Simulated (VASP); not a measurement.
A run of VASP 6.6.1:

Contents of INCAR:

```
SYSTEM = BiSb
ALGO = Normal ; DIPOL = 0.5 0.5 0.500
EDIFF = 1E-6 ; ENCUT = 400
GGA = PE ; GGA_COMPAT = .FALSE.
IDIPOL = 3 ; ISIF = 2
ISMEAR = 0 ; IVDW = 12
LASPH = .TRUE. ; LCHARG = .FALSE.
LDIPOL = .TRUE. ; LREAL = .FALSE.
LWAVE = .FALSE. ; NBANDS = 17
NELM = 120 ; NELMDL = -8
PREC = Accurate ; SIGMA = 0.02
```

Contents of KPOINTS:

```
k-points
0
G
  9 9 1
  0 0 0
```

POSCAR

```
BiSb
1.0
    4.0280000000      0.0000000000      0.0000000000
   -2.0140000000      3.4883503264      0.0000000000
    0.0000000000      0.0000000000     28.0000000000
Sb Bi
1 1
Direct
    0.3333333333      0.6666666667      0.5130000000
    0.6666666667      0.3333333333      0.4870000000
```

Potentials or basis: VASP PAW PBE potentials, release 64 (Sb, Bi_d).

Command:

```console
$ cat potpaw_PBE.64/Sb/POTCAR potpaw_PBE.64/Bi_d/POTCAR > POTCAR
$ mpirun -np 1 vasp_std > vasp.out
```

Hardware: 1 thread of Intel Xeon 8481C (shared host).

Task: How long does it take, and how much memory?

Result: Wall time 59 s on 1 thread of Intel Xeon 8481C, on a shared host, peak memory 0.41 GiB. Counts: scf iterations 25, k points 12.
